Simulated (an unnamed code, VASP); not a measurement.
## Cs in VASP and in the unnamed code

```
CELL_PARAMETERS angstrom
10.46342 0.91677 -0.71244
-1.87369 9.40223 -1.06053
-3.43973 -5.55012 7.91221
ATOMIC_POSITIONS crystal
Cs 0.02728 0.67614 0.80796
Cs 0.30302 0.28818 0.97373
Cs 0.62374 0.91739 0.72304
Cs 0.64121 0.02522 0.29188
Cs 0.91890 0.61072 0.21763
Cs 0.27662 0.30683 0.48510
```

Alike in both runs: functional PBE; k mesh 2 × 2 × 2; occupations gaussian, width 0.1 eV; no spin polarisation.

The unnamed code relaxed the structure, and its values are those at the end. VASP's run is a single point on that final structure, the one shown.

|  | VASP | unnamed code |
| --- | --- | --- |
| version | VASP 6.6.1 | unnamed code |
| potentials or method | VASP PAW PBE potentials, release 64 (Cs_sv) | scalar-relativistic, plane waves, PAW |
| plane-wave cutoff (eV) | 520 | 420 |
| valence electrons in the cell | 54 | 54 |

```tsv
	VASP	unnamed code	unnamed code less VASP
gap on the k mesh at the Fermi level (eV)	none	none	-
pressure (GPa)	0.0	0.0	+0.01
rms of the force components (eV/Å)	0.017	0.017	-0.0001
```

A gap of «none» marks a metal or a gap that the smearing closes.

The k mesh is coarse, so the values compare programs but aren't converged. Spin-orbit coupling is off throughout.
